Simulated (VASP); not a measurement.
Set up this calculation in VASP 6.6.1, as the native input.

```
Task                   : single point
Functional             : PBEsol
Potentials or basis    : VASP PAW PBE potentials, release 64 (Ac, C)
Cutoff                 : 520 eV
k mesh                 : 6 × 6 × 6
Occupations            : gaussian, width 0.05 eV
Spin                   : no spin polarisation
Dipole correction      : no
Further INCAR settings : ALGO = Normal; EDIFF = 1e-06; NBANDS = 14
```

The structure of AcC lies in POSCAR:

```
AcC
1.0
    0.0000000000      2.9532864647      2.9532864647
    2.9532864647      0.0000000000      2.9532864647
    2.9532864647      2.9532864647      0.0000000000
Ac C
1 1
Direct
    0.5000000000      0.5000000000      0.5000000000
    0.0000000000      0.0000000000      0.0000000000
```

These files were run (other wordings do the same):

INCAR

```
SYSTEM = AcC
PREC     = Accurate       ! precision mode
ENCUT    = 520            ! plane-wave cutoff, eV
EDIFF    = 1E-6           ! SCF threshold, eV
ISMEAR   = 0              ! smearing method
SIGMA    = 0.05           ! smearing width, eV
LREAL    = .FALSE.        ! projectors in reciprocal space
LASPH    = .TRUE.         ! aspherical terms in the spheres
NELM     = 100            ! most SCF steps
ALGO     = Normal         ! electronic algorithm
ISIF     = 2              ! what is computed and relaxed
LWAVE    = .FALSE.        ! write WAVECAR
LCHARG   = .TRUE.         ! write CHGCAR
GGA      = PS             ! functional
LELF     = .TRUE.         ! ELF
LVHAR    = .TRUE.       
NBANDS   = 14             ! bands
```

KPOINTS

```
regular mesh
0
G
  6 6 6
  0 0 0
```

Potentials or basis: VASP PAW PBE potentials, release 64 (Ac, C).

The run is started by

```sh
$ cat potpaw_PBE.64/Ac/POTCAR potpaw_PBE.64/C/POTCAR > POTCAR
$ mpirun -np 1 vasp_std > vasp.out
```

Results of the run:

```
Pressure               : -10.2 GPa
Band gap on the k mesh : zero (an odd number of electrons rules out a gap without spin polarisation)
```

Caveat: the cell stands under tension; the PAW data sets were made with another functional, which shifts forces and pressure a little; spin-orbit coupling is left out, which moves the levels of the heavy elements; an odd number of electrons without spin polarisation forces a metal; a magnetic or distorted state may lie lower.

It took 12 s on 1 thread of AMD EPYC 9R45 (Zen 5) (shared host), peak memory 0.15 GiB.
